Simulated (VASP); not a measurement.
# TaC (Fm-3m) in VASP: single point with PBE

Aim: the single point of TaC with PBE.

Program: VASP 6.6.1. These are calculated values, not measurements. Logs are shortened: lines on timing, memory, paths and dates and some standing lists are left out, and cuts for length are marked.

## 1. The cell of the first run

It takes space group Fm-3m (No. 225, cubic). The conventional cell has a = 4.476 Å, b = 4.476 Å, c = 4.476 Å, α = 90.00°, β = 90.00°, γ = 90.00°. Within 3.0 Å of Ta (site symmetry m-3m) lie 6 C at 2.24 Å. Within 3.0 Å of C (site symmetry m-3m) lie 6 Ta at 2.24 Å.

## 2. Single point, PBE

INCAR reads:

```
SYSTEM = TaC
PREC = Accurate ; ENCUT = 600
EDIFF = 1E-6 ; ISMEAR = 0
SIGMA = 0.1 ; LREAL = .FALSE.
LASPH = .TRUE. ; NELM = 120
ALGO = Normal ; ISIF = 2
LWAVE = .FALSE. ; LCHARG = .FALSE.
GGA = PE ; NBANDS = 14
GGA_COMPAT = .FALSE.
```

KPOINTS reads:

```
Automatic mesh
0
G
  8 8 8
  0 0 0
```

POSCAR reads:

```
TaC
1.0
    0.0000000000      2.2381675908      2.2381675908
    2.2381675908      0.0000000000      2.2381675908
    2.2381675908      2.2381675908      0.0000000000
Ta C
1 1
Direct
    0.0000000000      0.0000000000      0.0000000000
    0.5000000000      0.5000000000      0.5000000000
```

Potentials or basis: VASP PAW PBE potentials, release 64 (Ta_pv, C).

Command:

```bash
cat potpaw_PBE.64/Ta_pv/POTCAR potpaw_PBE.64/C/POTCAR > POTCAR
mpirun -np 1 vasp_std > vasp.out
```

OUTCAR:

```text
SYSTEM = TaC
   PREC = Accurate
   ENCUT = 600
   EDIFF = 1E-6
   ISMEAR = 0
   LREAL = .FALSE.
   LASPH = .TRUE.
   NELM = 120
   ISIF = 2
   GGA = PE

 ion  position               nearest neighbor table
   1  0.000  0.000  0.000-   2 2.24   2 2.24   2 2.24   2 2.24   2 2.24   2 2.24
   2  0.500  0.500  0.500-   1 2.24   1 2.24   1 2.24   1 2.24   1 2.24   1 2.24

  LATTYP: Found a face centered cubic cell.
 ALAT       =     4.4763351816

  Lattice vectors:

 A1 = (   0.0000000000,   2.2381675908,   2.2381675908)
 A2 = (   2.2381675908,   0.0000000000,   2.2381675908)
 A3 = (   2.2381675908,   2.2381675908,   0.0000000000)

Analysis of symmetry for initial positions (statically):
=====================================================================
 Subroutine PRICEL returns:
 Original cell was already a primitive cell.

 Routine SETGRP: Setting up the symmetry group for a
 face centered cubic supercell.

 Subroutine GETGRP returns: Found 48 space group operations
 (whereof 48 operations were pure point group operations)
 out of a pool of 48 trial point group operations.

The static configuration has the point symmetry O_h .

Analysis of symmetry for dynamics (positions and initial velocities):
=====================================================================
 Subroutine PRICEL returns:
 Original cell was already a primitive cell.

 Routine SETGRP: Setting up the symmetry group for a
 face centered cubic supercell.

 Subroutine GETGRP returns: Found 48 space group operations
 (whereof 48 operations were pure point group operations)
 out of a pool of 48 trial point group operations.

The dynamic configuration has the point symmetry O_h .

 Subroutine INISYM returns: Found 48 space group operations
 (whereof 48 operations are pure point group operations),
 and found     1 'primitive' translations

----------------------------------------------------------------------------------------

                                     Primitive cell

  volume of cell :      22.4237

  direct lattice vectors                    reciprocal lattice vectors
     0.000000000  2.238167591  2.238167591    -0.223397033  0.223397033  0.223397033
     2.238167591  0.000000000  2.238167591     0.223397033 -0.223397033  0.223397033
     2.238167591  2.238167591  0.000000000     0.223397033  0.223397033 -0.223397033

  length of vectors
     3.165246962  3.165246962  3.165246962     0.386935012  0.386935012  0.386935012

  position of ions in fractional coordinates (direct lattice)
     0.000000000  0.000000000  0.000000000
     0.500000000  0.500000000  0.500000000

  ion indices of the primitive-cell ions
   primitive index   ion index
                 1           1
                 2           2

----------------------------------------------------------------------------------------

 KPOINTS: Automatic mesh

Automatic generation of k-mesh.
 Grid dimensions read from file:
 generate k-points for:    8    8    8

 Generating k-lattice:

  Cartesian coordinates                     Fractional coordinates (reciprocal lattice)
    -0.027924629  0.027924629  0.027924629     0.125000000  0.000000000  0.000000000
     0.027924629 -0.027924629  0.027924629     0.000000000  0.125000000  0.000000000
     0.027924629  0.027924629 -0.027924629     0.000000000  0.000000000  0.125000000

  Length of vectors
     0.048366877  0.048366877  0.048366877

  Shift w.r.t. Gamma in fractional coordinates (k-lattice)
     0.000000000  0.000000000  0.000000000

 Subroutine IBZKPT returns following result:
 ===========================================

 Found     29 irreducible k-points:

 Following reciprocal coordinates:
            Coordinates               Weight
  0.000000  0.000000  0.000000      1.000000
  0.125000  0.000000  0.000000      8.000000
  0.250000  0.000000  0.000000      8.000000
  0.375000  0.000000  0.000000      8.000000
  0.500000  0.000000  0.000000      4.000000
  0.125000  0.125000  0.000000      6.000000
[... 16 lines left out ...]
  0.500000  0.250000  0.125000     48.000000
 -0.375000  0.250000  0.125000     24.000000
 [... further k-points ...]
   k-points           NKPTS =     29   k-points in BZ     NKDIM =     29   number of bands    NBANDS=     14
   number of dos      NEDOS =    301   number of ions     NIONS =      2
   total plane-waves  NPLWV =  21952
   dimension x,y,z NGX =    28 NGY =   28 NGZ =   28
   dimension x,y,z NGXF=    56 NGYF=   56 NGZF=   56
   ions per type =               1   1
   NGX,Y,Z   is equivalent  to a cutoff of  14.71, 14.71, 14.71 a.u.
   NGXF,Y,Z  is equivalent  to a cutoff of  29.41, 29.41, 29.41 a.u.
 SYSTEM =  TaC
   PREC   = accura    normal or accurate (medium, high low for compatibility)
   ISTART =      0    job   : 0-new  1-cont  2-samecut
   ICHARG =      2    charge: 1-file 2-atom 10-const
   ISPIN  =      1    spin polarized calculation?
   LNONCOLLINEAR =      F non collinear calculations
   LSORBIT =      F    spin-orbit coupling
   LASPH  =      T    aspherical Exc in radial PAW
   ENCUT  =  600.0 eV  44.10 Ry    6.64 a.u.   6.32  6.32  6.32*2*pi/ulx,y,z
   NELM   =    120;   NELMIN=  2; NELMDL= -5     # of ELM steps
   EDIFF  = 0.1E-05   stopping-criterion for ELM
   LREAL  =      F    real-space projection
   EDIFFG = 0.1E-04   stopping-criterion for IOM
   NSW    =      0    number of steps for IOM
   IBRION =     -1    ionic relax: 0-MD 1-quasi-New 2-CG
   NFREE  =      0    steps in history (QN), initial steepest desc. (CG)
   ISIF   =      2    stress and relaxation
   ISYM   =      2    0-nonsym 1-usesym 2-fastsym
   POTIM  = 0.5000    time-step for ionic-motion
   TEBEG  =    0.0;   TEEND  =   0.0 temperature during run
   PSTRESS=    0.0 pullay stress
   NELECT =      15.0000    total number of electrons
   NUPDOWN=      -1.0000    fix difference up-down
   EMIN   =  10.00;   EMAX   =-10.00  energy-range for DOS
   EFERMI =   0.00;   METHOD = LEGACY
   ISMEAR =     0;   SIGMA  =   0.10  broadening in eV -4-tet -1-fermi 0-gaus
   EFERMI_NEDOS =   21; number of points for ismear=-14 and -15
   IALGO  =     38    algorithm
   IMIX   =      4    mixing-type and parameters
     AMIX     =   0.40;   BMIX     =  1.00
     AMIX_MAG =   1.60;   BMIX_MAG =  1.00
  volume/ion in A,a.u.               =      11.21        75.66
  Fermi-wavevector in a.u.,A,eV,Ry     =   1.431757  2.705628 27.890965  2.049928
  Thomas-Fermi vector in A             =   2.551459
   LORBIT       =      0    0 simple, 1 ext, 2 COOP (PROOUT), +10 PAW based schemes
   GGA     = PE    functional components
   LHFCALC =     F    Hartree Fock is set to
   AEXX    =    0.0000 exact exchange contribution
   IVDW    =     0    specifies the selected vdW correction
   LEPSILON=     F    determine dielectric tensor
   LRPA    =     F    only Hartree local field effects (RPA)
 non-spin polarized calculation
 Gauss-broadening in eV      SIGMA  =   0.10
  energy-cutoff  :      600.00
  volume of cell :       22.42
 maximum number of plane-waves:       763
 NGX is ok and might be reduce to    28
   NGX = 13   NGY = 13   NGZ = 13

 number of electron      15.0000001 magnetization

 Free energy of the ion-electron system (eV)
  ---------------------------------------------------
  ext. energy  EPLUGINS =         0.00000000
  ---------------------------------------------------
  free energy    TOTEN  =       -22.20149936 eV

  energy without entropy =      -22.19635028  energy(sigma->0) =      -22.19892482

 E-fermi :   8.4515     XC(G=0): -13.1287

 val. band max:        8.1502564698   @ k =   0.3750   0.1250   0.0000
 cond. band min:       8.5107541606   @ k =  -0.3750   0.3750   0.1250
 fundamental gap:      0.3604976908
 Fermi energy:         8.4515199303

 k-point     1 :       0.0000    0.0000    0.0000
  band No.  band energies     occupation
      1     -26.8675      2.00000
      2     -26.8675      2.00000
      3     -26.8675      2.00000
      4      -6.4647      2.00000
      5       6.9416      2.00000
      6       6.9416      2.00000
      7       6.9416      2.00000
      8       7.7850      2.00000
      9       7.7850      2.00000
     10       7.7850      2.00000
     11       8.8865      0.00000
     12       8.8865      0.00000
     13      14.6619      0.00000
     14      18.2853      0.00000

 k-point     2 :       0.1250    0.0000    0.0000
  band No.  band energies     occupation
      1     -26.9717      2.00000
      2     -26.8781      2.00000
      3     -26.8781      2.00000
      4      -6.0397      2.00000
      5       5.3201      2.00000
      6       5.8241      2.00000
      7       5.8241      2.00000
      8       7.5948      2.00000
      9       7.5948      2.00000
     10       8.5516      0.15709
     11      11.0462      0.00000
     12      11.0462      0.00000
     13      15.4529      0.00000
     14      19.3213      0.00000

 k-point     3 :       0.2500    0.0000    0.0000
  band No.  band energies     occupation
      1     -27.2151      2.00000
      2     -26.9036      2.00000
      3     -26.9036      2.00000
      4      -4.8876      2.00000
      5       3.0674      2.00000
      6       4.2104      2.00000
      7       4.2104      2.00000
      8       8.6732      0.00172
      9       8.6732      0.00172
     10       9.2639      0.00000
     11      13.9437      0.00000
     12      13.9437      0.00000
     13      16.6722      0.00000
     14      21.0460      0.00000
[... 324 lines left out ...]
 k-point    23 :       0.5000    0.2500    0.1250
  band No.  band energies     occupation
      1     -27.3892      2.00000
      2     -27.0980      2.00000
      3     -26.9773      2.00000
      4      -3.3317      2.00000
      5       1.2638      2.00000
      6       3.3459      2.00000
      7       3.7110      2.00000
      8       8.5833      0.06234
      9      11.1427      0.00000
     10      11.6375      0.00000
     11      13.6264      0.00000
     12      16.2428      0.00000
     13      18.5376      0.00000
     14      20.4450      0.00000

 k-point    24 :      -0.3750    0.2500    0.1250
  band No.  band energies     occupation
      1     -27.4431      2.00000
      2     -27.1163      2.00000
      3     -26.9982      2.00000
      4      -2.8796      2.00000
      5       0.8667      2.00000
      6       3.2087      2.00000
      7       3.4612      2.00000
      8       9.8597      0.00000
      9      10.1140      0.00000
     10      11.7971      0.00000
     11      15.4827      0.00000
     12      15.9450      0.00000
     13      17.7921      0.00000
     14      20.7472      0.00000

 [... further k-points ...]
[... 5 lines left out ...]
  --------------------------------------------------------------------------------------
  -------------------------------------------------------------------------------------
  Total        0.0620692      0.0620692      0.0620692     -0.0000000      0.0000000      0.0000000
  in kB        4.4348531      4.4348531      4.4348531     -0.0000000      0.0000000      0.0000000
  external PRESSURE =       4.4348531 kB  Pullay stress =       0.0000000 kB

 VOLUME and BASIS-vectors are now :
 -----------------------------------------------------------------------------
  energy-cutoff  :      600.00
  volume of cell :       22.42
      direct lattice vectors                 reciprocal lattice vectors
     0.000000000  2.238167591  2.238167591    -0.223397033  0.223397033  0.223397033
     2.238167591  0.000000000  2.238167591     0.223397033 -0.223397033  0.223397033
     2.238167591  2.238167591  0.000000000     0.223397033  0.223397033 -0.223397033

 POSITION                                       TOTAL-FORCE (eV/Angst)
 -----------------------------------------------------------------------------------
      0.00000      0.00000      0.00000         0.000000      0.000000      0.000000
      2.23817      2.23817      2.23817        -0.000000     -0.000000     -0.000000
 -----------------------------------------------------------------------------------
    total drift:                                0.000000      0.000000      0.000000

  FREE ENERGIE OF THE ION-ELECTRON SYSTEM (eV)
  ---------------------------------------------------
  free  energy   TOTEN  =       -22.2014993640 eV

  energy  without entropy=      -22.1963502788  energy(sigma->0) =      -22.19892482
```

Run time: 13 s. Hardware: 1 thread of Intel Xeon Platinum 8259CL at 2.50GHz (Skylake/Cascade Lake), shared host; peak memory 0.16 GiB.

What came out:

| Quantity | Value |
| --- | --- |
| Free energy | -22.2015 eV |
| Pressure | 0.4 GPa |
| Band gap on the k mesh | zero (an odd number of electrons rules out a gap without spin polarisation) |

Caveat: spin-orbit coupling is left out, which moves the levels of the heavy elements.
